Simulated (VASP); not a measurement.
# Rb (I4/mmm) in VASP: single point with PBE

Aim: the single point of Rb with PBE.

All numbers are computed with VASP 6.6.1; they aren't measurements. Logs are shortened: lines on timing, memory, paths and dates and some standing lists are left out, and cuts for length are marked.

### Step 1. The cell of the first run

The structure is tetragonal, space group I4/mmm (No. 139). The conventional cell has a = 5.909 Å, b = 5.909 Å, c = 5.462 Å, α = 90.00°, β = 90.00°, γ = 90.00°.

### Step 2. Single point, PBE

Contents of INCAR:

```
SYSTEM = Rb
PREC     = Accurate       ! precision mode
ENCUT    = 520            ! plane-wave cutoff, eV
EDIFF    = 1E-6           ! SCF threshold, eV
ISMEAR   = 0              ! smearing method
SIGMA    = 0.15           ! smearing width, eV
LREAL    = .False.        ! projectors in reciprocal space
LASPH    = .True.         ! aspherical terms in the spheres
NELM     = 100            ! most SCF steps
ALGO     = Fast           ! electronic algorithm
ISIF     = 2              ! what is computed and relaxed
LWAVE    = .False.        ! write WAVECAR
LCHARG   = .False.        ! write CHGCAR
GGA      = PE             ! functional
NBANDS   = 10             ! bands
```

Contents of KPOINTS:

```
regular mesh
0
Gamma
  12 12 12
  0 0 0
```

Contents of POSCAR:

```
Rb
1.0
   -2.9545118615      2.9545118615      2.7308451955
    2.9545118615     -2.9545118615      2.7308451955
    2.9545118615      2.9545118615     -2.7308451955
Rb
1
Direct
    0.0000000000      0.0000000000      0.0000000000
```

Potentials or basis: VASP PAW PBE potentials, release 64 (Rb_sv).

Command:

```
$ cat potpaw_PBE.64/Rb_sv/POTCAR > POTCAR
$ mpirun -np 1 vasp_std > vasp.out
```

OUTCAR:

```text
SYSTEM = Rb
   PREC = Accurate
   ENCUT = 520
   EDIFF = 1E-6
   ISMEAR = 0
   LREAL = .False.
   LASPH = .True.
   NELM = 100
   ISIF = 2
   GGA = PE

 ion  position               nearest neighbor table
   1  0.000  0.000  0.000-

  LATTYP: Found a body centered tetragonal cell.
 ALAT       =     5.9090237230
 C/A-ratio  =     0.9242965754

  Lattice vectors:

 A1 = (  -2.9545118615,   2.9545118615,   2.7308451955)
 A2 = (   2.9545118615,  -2.9545118615,   2.7308451955)
 A3 = (   2.9545118615,   2.9545118615,  -2.7308451955)

Analysis of symmetry for initial positions (statically):
=====================================================================
 Subroutine PRICEL returns:
 Original cell was already a primitive cell.

 Routine SETGRP: Setting up the symmetry group for a
 body centered tetragonal supercell.

 Subroutine GETGRP returns: Found 16 space group operations
 (whereof 16 operations were pure point group operations)
 out of a pool of 16 trial point group operations.

The static configuration has the point symmetry D_4h.

Analysis of symmetry for dynamics (positions and initial velocities):
=====================================================================
 Subroutine PRICEL returns:
 Original cell was already a primitive cell.

 Routine SETGRP: Setting up the symmetry group for a
 body centered tetragonal supercell.

 Subroutine GETGRP returns: Found 16 space group operations
 (whereof 16 operations were pure point group operations)
 out of a pool of 16 trial point group operations.

The dynamic configuration has the point symmetry D_4h.

 Subroutine INISYM returns: Found 16 space group operations
 (whereof 16 operations are pure point group operations),
 and found     1 'primitive' translations

----------------------------------------------------------------------------------------

                                     Primitive cell

  volume of cell :      95.3517

  direct lattice vectors                    reciprocal lattice vectors
    -2.954511861  2.954511861  2.730845196     0.000000000  0.169232693  0.183093498
     2.954511861 -2.954511861  2.730845196     0.169232693  0.000000000  0.183093498
     2.954511861  2.954511861 -2.730845196     0.169232693  0.169232693  0.000000000

  length of vectors
     4.991572514  4.991572514  4.991572514     0.249324956  0.249324956  0.239331170

  position of ions in fractional coordinates (direct lattice)
     0.000000000  0.000000000  0.000000000

  ion indices of the primitive-cell ions
   primitive index   ion index
                 1           1

----------------------------------------------------------------------------------------

 KPOINTS: regular mesh

Automatic generation of k-mesh.
 Grid dimensions read from file:
 generate k-points for:   12   12   12

 Generating k-lattice:

  Cartesian coordinates                     Fractional coordinates (reciprocal lattice)
     0.000000000  0.014102724  0.015257792     0.083333333 -0.000000000  0.000000000
     0.014102724  0.000000000  0.015257792    -0.000000000  0.083333333  0.000000000
     0.014102724  0.014102724  0.000000000     0.000000000  0.000000000  0.083333333

  Length of vectors
     0.020777080  0.020777080  0.019944264

  Shift w.r.t. Gamma in fractional coordinates (k-lattice)
     0.000000000  0.000000000  0.000000000

 Subroutine IBZKPT returns following result:
 ===========================================

 Found    163 irreducible k-points:

 Following reciprocal coordinates:
            Coordinates               Weight
  0.000000  0.000000  0.000000      1.000000
  0.083333 -0.000000  0.000000      8.000000
  0.166667 -0.000000  0.000000      8.000000
  0.250000 -0.000000  0.000000      8.000000
  0.333333 -0.000000  0.000000      8.000000
  0.416667 -0.000000  0.000000      8.000000
[... 16 lines left out ...]
  0.500000  0.166667  0.000000     16.000000
 -0.416667  0.166667 -0.000000     16.000000
 [... further k-points ...]
   k-points           NKPTS =    163   k-points in BZ     NKDIM =    163   number of bands    NBANDS=     10
   number of dos      NEDOS =    301   number of ions     NIONS =      1
   total plane-waves  NPLWV =  64000
   dimension x,y,z NGX =    40 NGY =   40 NGZ =   40
   dimension x,y,z NGXF=    80 NGYF=   80 NGZF=   80
   ions per type =               1
   NGX,Y,Z   is equivalent  to a cutoff of  13.32, 13.32, 13.32 a.u.
   NGXF,Y,Z  is equivalent  to a cutoff of  26.64, 26.64, 26.64 a.u.
 SYSTEM =  Rb
   PREC   = accura    normal or accurate (medium, high low for compatibility)
   ISTART =      0    job   : 0-new  1-cont  2-samecut
   ICHARG =      2    charge: 1-file 2-atom 10-const
   ISPIN  =      1    spin polarized calculation?
   LNONCOLLINEAR =      F non collinear calculations
   LSORBIT =      F    spin-orbit coupling
   LASPH  =      T    aspherical Exc in radial PAW
   ENCUT  =  520.0 eV  38.22 Ry    6.18 a.u.   9.28  9.28  9.28*2*pi/ulx,y,z
   NELM   =    100;   NELMIN=  2; NELMDL= -5     # of ELM steps
   EDIFF  = 0.1E-05   stopping-criterion for ELM
   LREAL  =      F    real-space projection
   EDIFFG = 0.1E-04   stopping-criterion for IOM
   NSW    =      0    number of steps for IOM
   IBRION =     -1    ionic relax: 0-MD 1-quasi-New 2-CG
   NFREE  =      0    steps in history (QN), initial steepest desc. (CG)
   ISIF   =      2    stress and relaxation
   ISYM   =      2    0-nonsym 1-usesym 2-fastsym
   POTIM  = 0.5000    time-step for ionic-motion
   TEBEG  =    0.0;   TEEND  =   0.0 temperature during run
   PSTRESS=    0.0 pullay stress
   NELECT =       9.0000    total number of electrons
   NUPDOWN=      -1.0000    fix difference up-down
   EMIN   =  10.00;   EMAX   =-10.00  energy-range for DOS
   EFERMI =   0.00;   METHOD = LEGACY
   ISMEAR =     0;   SIGMA  =   0.15  broadening in eV -4-tet -1-fermi 0-gaus
   EFERMI_NEDOS =   21; number of points for ismear=-14 and -15
   IALGO  =     68    algorithm
   IMIX   =      4    mixing-type and parameters
     AMIX     =   0.40;   BMIX     =  1.00
     AMIX_MAG =   1.60;   BMIX_MAG =  1.00
  volume/ion in A,a.u.               =      95.35       643.47
  Fermi-wavevector in a.u.,A,eV,Ry     =   0.745383  1.408570  7.559340  0.555596
  Thomas-Fermi vector in A             =   1.840957
   LORBIT       =      0    0 simple, 1 ext, 2 COOP (PROOUT), +10 PAW based schemes
   GGA     = PE    functional components
   LHFCALC =     F    Hartree Fock is set to
   AEXX    =    0.0000 exact exchange contribution
   IVDW    =     0    specifies the selected vdW correction
   LEPSILON=     F    determine dielectric tensor
   LRPA    =     F    only Hartree local field effects (RPA)
 non-spin polarized calculation
 RMM-DIIS sequential band-by-band and
 Gauss-broadening in eV      SIGMA  =   0.15
  energy-cutoff  :      520.00
  volume of cell :       95.35
 maximum number of plane-waves:      2602
 NGX is ok and might be reduce to    40

 number of electron       9.0000000 magnetization

 Free energy of the ion-electron system (eV)
  ---------------------------------------------------
  ext. energy  EPLUGINS =         0.00000000
  ---------------------------------------------------
  free energy    TOTEN  =        -0.93877916 eV

  energy without entropy =       -0.92802087  energy(sigma->0) =       -0.93340001

 E-fermi :  -0.0933     XC(G=0):  -5.3551

 val. band max:       -0.0974792919   @ k =  -0.4167   0.4167   0.1667
 cond. band min:      -0.0924294983   @ k =   0.3333   0.0833   0.0833
 fundamental gap:      0.0050497936
 Fermi energy:        -0.0933445170

 k-point     1 :       0.0000    0.0000    0.0000
  band No.  band energies     occupation
      1     -29.0186      2.00000
      2     -13.0651      2.00000
      3     -13.0651      2.00000
      4     -13.0646      2.00000
      5      -2.0005      2.00000
      6       3.2946      0.00000
      7       3.6975      0.00000
      8       3.6975      0.00000
      9       4.1702      0.00000
     10       4.7170      0.00000

 k-point     2 :       0.0833   -0.0000    0.0000
  band No.  band energies     occupation
      1     -29.0183      2.00000
      2     -13.0704      2.00000
      3     -13.0670      2.00000
      4     -13.0650      2.00000
      5      -1.9194      2.00000
      6       3.2614      0.00000
      7       3.5507      0.00000
      8       3.6718      0.00000
      9       4.1352      0.00000
     10       4.5570      0.00000

 k-point     3 :       0.1667   -0.0000    0.0000
  band No.  band energies     occupation
      1     -29.0177      2.00000
      2     -13.0855      2.00000
      3     -13.0722      2.00000
      4     -13.0656      2.00000
      5      -1.6808      2.00000
      6       3.0541      0.00000
      7       3.0648      0.00000
      8       3.7903      0.00000
      9       4.1796      0.00000
     10       4.4121      0.00000

 k-point     4 :       0.2500   -0.0000    0.0000
  band No.  band energies     occupation
      1     -29.0169      2.00000
      2     -13.1058      2.00000
      3     -13.0793      2.00000
      4     -13.0663      2.00000
      5      -1.2990      2.00000
      6       2.4231      0.00000
      7       2.7919      0.00000
      8       4.0994      0.00000
      9       4.2848      0.00000
     10       4.3958      0.00000
[... 222 lines left out ...]
 k-point    22 :       0.4167    0.1667    0.0000
  band No.  band energies     occupation
      1     -29.0150      2.00000
      2     -13.1388      2.00000
      3     -13.0998      2.00000
      4     -13.0736      2.00000
      5       0.4449      0.00000
      6       0.8039      0.00000
      7       2.0136      0.00000
      8       3.7292      0.00000
      9       4.6809      0.00000
     10       5.0556      0.00000

 k-point    23 :       0.5000    0.1667    0.0000
  band No.  band energies     occupation
      1     -29.0152      2.00000
      2     -13.1348      2.00000
      3     -13.0973      2.00000
      4     -13.0725      2.00000
      5      -0.0717      0.83852
      6       1.3084      0.00000
      7       2.0613      0.00000
      8       3.8495      0.00000
      9       4.5359      0.00000
     10       4.9983      0.00000

 k-point    24 :      -0.4167    0.1667   -0.0000
  band No.  band energies     occupation
      1     -29.0158      2.00000
      2     -13.1254      2.00000
      3     -13.0897      2.00000
      4     -13.0710      2.00000
      5      -0.6399      2.00000
      6       1.8235      0.00000
      7       2.2611      0.00000
      8       4.1170      0.00000
      9       4.2497      0.00000
     10       4.9082      0.00000

 [... further k-points ...]

------------------------ aborting loop because EDIFF is reached ----------------------------------------

  FORCE on cell =-STRESS in cart. coord.  units (eV):
  Direction    XX          YY          ZZ          XY          YZ          ZX
  --------------------------------------------------------------------------------------
  -------------------------------------------------------------------------------------
  Total       -0.0755318     -0.0755318     -0.0526461      0.0000000     -0.0000000      0.0000000
  in kB       -1.2691465     -1.2691465     -0.8846023      0.0000000     -0.0000000      0.0000000
  external PRESSURE =      -1.1409651 kB  Pullay stress =       0.0000000 kB

 VOLUME and BASIS-vectors are now :
 -----------------------------------------------------------------------------
  energy-cutoff  :      520.00
  volume of cell :       95.35
      direct lattice vectors                 reciprocal lattice vectors
    -2.954511861  2.954511861  2.730845196     0.000000000  0.169232693  0.183093498
     2.954511861 -2.954511861  2.730845196     0.169232693  0.000000000  0.183093498
     2.954511861  2.954511861 -2.730845196     0.169232693  0.169232693  0.000000000

 POSITION                                       TOTAL-FORCE (eV/Angst)
 -----------------------------------------------------------------------------------
      0.00000      0.00000      0.00000        -0.000000     -0.000000     -0.000000
 -----------------------------------------------------------------------------------
    total drift:                               -0.000000      0.000000     -0.000000

  FREE ENERGIE OF THE ION-ELECTRON SYSTEM (eV)
  ---------------------------------------------------
  free  energy   TOTEN  =        -0.9387791617 eV

  energy  without entropy=       -0.9280208679  energy(sigma->0) =       -0.93340001
```

Run time: 72 s. Hardware: 1 thread of Intel Xeon Platinum 8559C (Emerald Rapids), shared host; peak memory 0.33 GiB.

What came out:

```
Free energy            : -0.9388 eV
Pressure               : -0.1 GPa
Band gap on the k mesh : zero (an odd number of electrons rules out a gap without spin polarisation)
```
